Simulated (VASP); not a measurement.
# LiBe (Pm-3m) in VASP: notebook, part 2 of 2

VASP 6.6.1.

### Step 3. Relaxation of cell and atoms, PBE, target pressure 10 GPa, at which the enthalpy is minimised

This run uses another cell than the first one, of 11.09 Å³/atom.

Contents of INCAR:

```
PREC = Accurate
ENCUT = 600
EDIFF = 1E-6
ISMEAR = -1
SIGMA = 0.1
LREAL = False
LASPH = True
NELM = 100
ALGO = Normal
ISIF = 3
LWAVE = False
LCHARG = False
GGA = PE
IBRION = 2
NSW = 80
EDIFFG = -0.03
PSTRESS = 100.0
```

Contents of KPOINTS:

```
Automatic mesh
0
Gamma
  16 16 16
```

Contents of POSCAR:

```
LiBe
1.0
    2.8100000000      0.0000000000      0.0000000000
    0.0000000000      2.8100000000      0.0000000000
    0.0000000000      0.0000000000      2.8100000000
Li Be
1 1
Direct
    0.0000000000      0.0000000000      0.0000000000
    0.5000000000      0.5000000000      0.5000000000
```

Potentials or basis: VASP PAW PBE potentials, release 64 (Li_sv, Be).

On the command line:

```
cat potpaw_PBE.64/Li_sv/POTCAR potpaw_PBE.64/Be/POTCAR > POTCAR
mpirun -np 1 vasp_std > vasp.out
```

OUTCAR:

```text
PREC = Accurate
   ENCUT = 600
   EDIFF = 1E-6
   ISMEAR = -1
   LREAL = False
   LASPH = True
   NELM = 100
   ISIF = 3
   GGA = PE
   IBRION = 2
   NSW = 80
   EDIFFG = -0.03
   PSTRESS = 100.0

 ion  position               nearest neighbor table
   1  0.000  0.000  0.000-   2 2.43   2 2.43   2 2.43   2 2.43   2 2.43   2 2.43   2 2.43   2 2.43

   2  0.500  0.500  0.500-   1 2.43   1 2.43   1 2.43   1 2.43   1 2.43   1 2.43   1 2.43   1 2.43

  LATTYP: Found a simple cubic cell.
 ALAT       =     2.8100000000

  Lattice vectors:

 A1 = (   2.8100000000,   0.0000000000,   0.0000000000)
 A2 = (   0.0000000000,   2.8100000000,   0.0000000000)
 A3 = (   0.0000000000,   0.0000000000,   2.8100000000)

Analysis of symmetry for initial positions (statically):
=====================================================================
 Subroutine PRICEL returns:
 Original cell was already a primitive cell.

 Routine SETGRP: Setting up the symmetry group for a
 simple cubic supercell.

 Subroutine GETGRP returns: Found 48 space group operations
 (whereof 48 operations were pure point group operations)
 out of a pool of 48 trial point group operations.

The static configuration has the point symmetry O_h .

Analysis of symmetry for dynamics (positions and initial velocities):
=====================================================================
 Subroutine PRICEL returns:
 Original cell was already a primitive cell.

 Routine SETGRP: Setting up the symmetry group for a
 simple cubic supercell.

 Subroutine GETGRP returns: Found 48 space group operations
 (whereof 48 operations were pure point group operations)
 out of a pool of 48 trial point group operations.

The dynamic configuration has the point symmetry O_h .
[... 123 lines left out ...]
   LORBIT       =      0    0 simple, 1 ext, 2 COOP (PROOUT), +10 PAW based schemes
   GGA     = PE    functional components
   LHFCALC =     F    Hartree Fock is set to
   AEXX    =    0.0000 exact exchange contribution
   IVDW    =     0    specifies the selected vdW correction
   LEPSILON=     F    determine dielectric tensor
   LRPA    =     F    only Hartree local field effects (RPA)
 conjugate gradient relaxation of ions
 non-spin polarized calculation
  energy-cutoff  :      600.00
  volume of cell :       22.19
 maximum number of plane-waves:       756
 NGX is ok and might be reduce to    24

--------------------------------------- Ionic step        1  -------------------------------------------

 number of electron       5.0000007 magnetization

 Free energy of the ion-electron system (eV)
  ---------------------------------------------------
  ext. energy  EPLUGINS =         0.00000000
  ---------------------------------------------------
  free energy    TOTEN  =        -4.95637622 eV

  energy without entropy =       -4.93946067  energy(sigma->0) =       -4.94791844

------------------------ aborting loop because EDIFF is reached ----------------------------------------

  FORCE on cell =-STRESS in cart. coord.  units (eV):
  Direction    XX          YY          ZZ          XY          YZ          ZX
  --------------------------------------------------------------------------------------
  -------------------------------------------------------------------------------------
  Total        0.0299805      0.0299805      0.0299805     -0.0000000      0.0000000     -0.0000000
  in kB        2.1648662      2.1648662      2.1648662     -0.0000000      0.0000000     -0.0000000
  external PRESSURE =     -97.8351338 kB  Pullay stress =     100.0000000 kB
[... 63 lines left out ...]
--------------------------------------- Ionic step        3  -------------------------------------------

 number of electron       4.9999994 magnetization

 Free energy of the ion-electron system (eV)
  ---------------------------------------------------
  ext. energy  EPLUGINS =         0.00000000
  ---------------------------------------------------
  free energy    TOTEN  =        -4.87335808 eV

  energy without entropy =       -4.85831742  energy(sigma->0) =       -4.86583775

 E-fermi :   3.6761     XC(G=0):  -9.6159

 val. band max:        3.6587589842   @ k =   0.5000   0.5000   0.2500
 cond. band min:       3.7263181461   @ k =   0.3750   0.2500   0.1875
 fundamental gap:      0.0675591618
 Fermi energy:         3.6761156428

 k-point     1 :       0.0000    0.0000    0.0000
  band No.  band energies     occupation
      1     -40.7624      2.00000
      2      -3.1319      2.00000
      3      10.5824      0.00000
      4      10.5824      0.00000
      5      10.5824      0.00000
      6      15.3019      0.00000
[... 199 lines left out ...]
 k-point    24 :       0.5000    0.1250    0.0000
  band No.  band energies     occupation
      1     -40.7240      2.00000
      2      -0.0821      2.00000
      3       1.4366      2.00000
      4      12.0655      0.00000
      5      14.0021      0.00000
      6      15.6922      0.00000

 [... further k-points ...]

------------------------ aborting loop because EDIFF is reached ----------------------------------------

  FORCE on cell =-STRESS in cart. coord.  units (eV):
  Direction    XX          YY          ZZ          XY          YZ          ZX
  --------------------------------------------------------------------------------------
  -------------------------------------------------------------------------------------
  Total        1.1481586      1.1481586      1.1481586     -0.0000000     -0.0000000      0.0000000
  in kB       95.9734932     95.9734932     95.9734932     -0.0000000     -0.0000000      0.0000000
  external PRESSURE =      -4.0265068 kB  Pullay stress =     100.0000000 kB
[... 21 lines left out ...]
  energy  without entropy=       -4.8583174217  energy(sigma->0) =       -4.86583775

  enthalpy is  TOTEN    =        -3.6770291807 eV   P V=        1.1963289014

 reached required accuracy - stopping structural energy minimisation
```

OSZICAR:

```text
N       E                     dE             d eps       ncg     rms          rms(c)
DAV:   1     0.275372595695E+01    0.27537E+01   -0.16347E+03  1986   0.729E+02
[... 20 lines left out ...]
DAV:   1    -0.487330419563E+01    0.44520E-01   -0.19838E-01  2520   0.635E+00    0.703E-01
DAV:   2    -0.487577142267E+01   -0.24672E-02   -0.52913E-02  2196   0.214E+00    0.584E-01
DAV:   3    -0.487816846675E+01   -0.23970E-02   -0.23268E-02  3660   0.127E+00    0.822E-01
DAV:   4    -0.487342528689E+01    0.47432E-02   -0.59385E-03  3630   0.749E-01    0.112E-01
DAV:   5    -0.487337287407E+01    0.52413E-04   -0.17348E-04  2958   0.151E-01    0.507E-02
DAV:   6    -0.487335775544E+01    0.15119E-04   -0.53809E-05  3588   0.632E-02    0.106E-03
DAV:   7    -0.487335808216E+01   -0.32672E-06   -0.15238E-06  1440   0.158E-02
   3 F= -.36770292E+01 E0= -.36695089E+01  d E =-.105521E+00
```

Run time: 20 s. Hardware: 1 thread of Intel Xeon 8481C, shared host; peak memory 0.16 GiB.

Results:

```yaml
Free_energy: -4.8734 eV
Relaxed_volume: 9.58 Å³/atom
Relaxed_cell: a = 2.676 Å, b = 2.676 Å, c = 2.676 Å, α = 90.00°, β = 90.00°, γ = 90.00°
Space_group_after_relaxing_to_0.1_Å: Pm-3m (No. 221)
Energy_change_on_relaxing_the_run_minimises_the_enthalpy: +41.5 meV/atom
Ionic_steps: 3
Pressure_after_relaxing: 9.6 GPa
Band_gap_on_the_k_mesh: zero (an odd number of electrons rules out a gap without spin polarisation)
```

The path:
| step | energy change (eV) | largest force (eV/Å) | pressure (GPa) | volume (Å³) |
| --- | --- | --- | --- | --- |
| 1 | 0.0000 | 0.0000 | 0.22 | 22.19 |
| 2 | 0.0386 | 0.0000 | 6.08 | 20.08 |
| 3 | 0.0830 | 0.0000 | 9.60 | 19.17 |

Final structure:
```xyz
2
Lattice="2.6762 0.0000 0.0000 0.0000 2.6762 0.0000 0.0000 0.0000 2.6762" Properties=species:S:1:pos:R:3 pbc="T T T"
Li    0.0000    0.0000    0.0000
Be    1.3381    1.3381    1.3381
```

Caveat: the cutoff is under 1.25 times the usual one of these potentials, so pressure, stress and relaxed cells hold a basis-set (Pulay) error; the cell is relaxed towards a set pressure, so the run minimises the enthalpy, not the energy.

### Step 4. Single point, PBE

This run uses another cell than the first one, of 7.95 Å³/atom.

Contents of INCAR:

```
SYSTEM = LiBe
PREC = Accurate ; ENCUT = 520
EDIFF = 1E-6 ; ISMEAR = -1
SIGMA = 0.1 ; LREAL = .False.
LASPH = .True. ; NELM = 80
ALGO = Normal ; ISIF = 2
LWAVE = .False. ; LCHARG = .False.
GGA = PE ; NBANDS = 10
```

Contents of KPOINTS:

```
regular mesh
0
Gamma
  16 16 16
  0 0 0
```

Contents of POSCAR:

```
LiBe
1.0
    2.5149324819      0.0000000000      0.0000000000
    0.0000000000      2.5149324819      0.0000000000
    0.0000000000      0.0000000000      2.5149324819
Li Be
1 1
Direct
    0.0000000000      0.0000000000      0.0000000000
    0.5000000000      0.5000000000      0.5000000000
```

On the command line:

```
cat potpaw_PBE.64/Li_sv/POTCAR potpaw_PBE.64/Be/POTCAR > POTCAR
mpirun -np 1 vasp_std > vasp.out
```

It took 16 s on 1 thread of Intel Xeon 8481C, shared host; peak memory 0.14 GiB.

The run converged. Its results:

* Free energy: -4.4808 eV
* Band gap on the k mesh: zero (an odd number of electrons rules out a gap without spin polarisation)

Levels at points of the mesh, in eV from the Fermi level:
| k point | band 1 | band 2 | band 3 | band 4 | band 5 | band 6 | band 7 |
| --- | --- | --- | --- | --- | --- | --- | --- |
| (0.00, 0.00, 0.00) | -44.25 | -7.09 | 7.94 | 7.94 | 7.94 | 12.92 | 12.92 |
| (0.50, 0.00, 0.00) | -44.19 | -4.21 | -2.43 | 11.74 | 11.74 | 15.92 | 15.92 |
| (0.50, 0.50, 0.00) | -44.13 | -1.47 | -1.47 | 2.86 | 8.15 | 14.19 | 20.12 |
| (0.50, 0.50, 0.50) | -44.07 | 3.08 | 3.08 | 3.08 | 5.89 | 5.89 | 5.89 |

Caveat: the cutoff is under 1.25 times the usual one of these potentials, so pressure, stress and relaxed cells hold a basis-set (Pulay) error.

### Step 5. Summary

| task | cell | cutoff (eV) | gap on the mesh (eV) |
| --- | --- | --- | --- |
| single point | a = 2.816 Å, 2 atoms | 520 | none |
| relaxation of cell and atoms | relaxed to 10 GPa from a = 2.810 Å, 2 atoms | 600 | none |
| single point | a = 2.515 Å, 2 atoms | 520 | none |

Alike in all rows: level PBE; potentials or basis VASP PAW PBE potentials, release 64 (Li_sv, Be); no spin polarisation; k mesh 16 × 16 × 16; smearing fermi-dirac 0.1 eV.

Caveats: the cutoff is under 1.25 times the usual one of these potentials, so pressure, stress and relaxed cells hold a basis-set (Pulay) error; the cell is relaxed towards a set pressure, so the run minimises the enthalpy, not the energy (at least some runs).

Total energies depend on the potentials used, so only differences within one code and one set of settings carry meaning.

The gap in the log of VASP goes by the Fermi energy; the results here count the filled bands.